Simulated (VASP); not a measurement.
Wanted: the native input for a VASP 6.6.1 run.

```
Task                   : single point
Functional             : PBE
Dispersion             : D3(BJ)
Potentials or basis    : VASP PAW PBE potentials, release 64 (Ge_d, Sn_d, H)
Cutoff                 : 410 eV
k mesh                 : 9 × 9 × 1
Occupations            : gaussian, width 0.05 eV
Spin                   : no spin polarisation
Dipole correction      : yes
Further INCAR settings : ALGO = Normal; EDIFF = 1e-06; NBANDS = 23; NELMDL = -8
```

The structure of SnGeH2 lies in POSCAR:

```
SnGeH2
1.0
    4.2294700000      0.0000000000      0.0000000000
   -2.1147350000      3.6628284600      0.0000000000
    0.0000000000      0.0000000000     22.0733334687
Ge Sn H
1 1 2
Direct
    0.3333333300      0.6666666700      0.5238598599
    0.6666666700      0.3333333300      0.4847478101
    0.3333333300      0.6666666700      0.5922681994
    0.6666666700      0.3333333300      0.4077318006
```

The input as run:

INCAR

```
ALGO     = Normal         # electronic algorithm
DIPOL    = 0.5 0.5 0.502
EDIFF    = 1E-6           # SCF threshold, eV
ENCUT    = 410            # plane-wave cutoff, eV
GGA      = PE             # functional
GGA_COMPAT= False        
IDIPOL   = 3            
ISIF     = 2              # what is computed and relaxed
ISMEAR   = 0              # smearing method
IVDW     = 12             # dispersion correction
LASPH    = True           # aspherical terms in the spheres
LCHARG   = False          # write CHGCAR
LDIPOL   = True         
LREAL    = False          # projectors in reciprocal space
LWAVE    = False          # write WAVECAR
NBANDS   = 23             # bands
NELM     = 120            # most SCF steps
NELMDL   = -8           
PREC     = Accurate       # precision mode
SIGMA    = 0.05           # smearing width, eV
```

KPOINTS

```
k-points
0
Gamma
  9 9 1
```

Potentials or basis: VASP PAW PBE potentials, release 64 (Ge_d, Sn_d, H).

Launch:

```console
$ cat potpaw_PBE.64/Ge_d/POTCAR potpaw_PBE.64/Sn_d/POTCAR potpaw_PBE.64/H/POTCAR > POTCAR
$ mpirun -np 1 vasp_std > vasp.out
```

Results of the run:

```
Largest force              : 0.604 eV/Å
Band gap on the k mesh     : 1.14 eV
Dispersion energy per atom : -0.090 eV
```

Caveat: spin-orbit coupling is left out, which moves the levels of the heavy elements.

It took 2.1 min on 1 thread of Intel(R) Xeon(R) Processor (Emerald Rapids), with other jobs on the host, peak memory 0.37 GiB.
